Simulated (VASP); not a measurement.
Si10GeO24 (a cell with a defect), 35 atoms in the cell. The cell holds a defect, 35 atoms: a = 7.303 Å, b = 7.303 Å, c = 9.825 Å, α = 70.35°, β = 70.35°, γ = 71.26°. 

* Program: VASP 6.6.1
* Task: single point
* Functional: LDA
* Potentials or basis: VASP PAW LDA potentials, release 64 (Si, Ge_d, O)
* Cutoff: 520 eV
* k mesh: 2 × 2 × 2
* Occupations: fermi-dirac, width 0.02 eV
* Spin: no spin polarisation
* Dipole correction: no
* Charge: -2
* Further INCAR settings: LREAL = Auto; ALGO = Normal; EDIFF = 1e-07; NBANDS = 122; NELECT = 200.0

Potentials or basis: VASP PAW LDA potentials, release 64 (Si, Ge_d, O).

Run with:

```console
$ cat potpaw_LDA.64/Si/POTCAR potpaw_LDA.64/Ge_d/POTCAR potpaw_LDA.64/O/POTCAR > POTCAR
$ mpirun -np 1 vasp_std > vasp.out
```

Hardware: 1 thread of Intel(R) Xeon(R) Processor (Emerald Rapids), with other jobs on the host.

Q: Estimate the wall time of this run.

A: Run time: 27 min on 1 thread of Intel(R) Xeon(R) Processor (Emerald Rapids), with other jobs on the host, peak memory 0.56 GiB. Counts: scf iterations 32, k points 8.
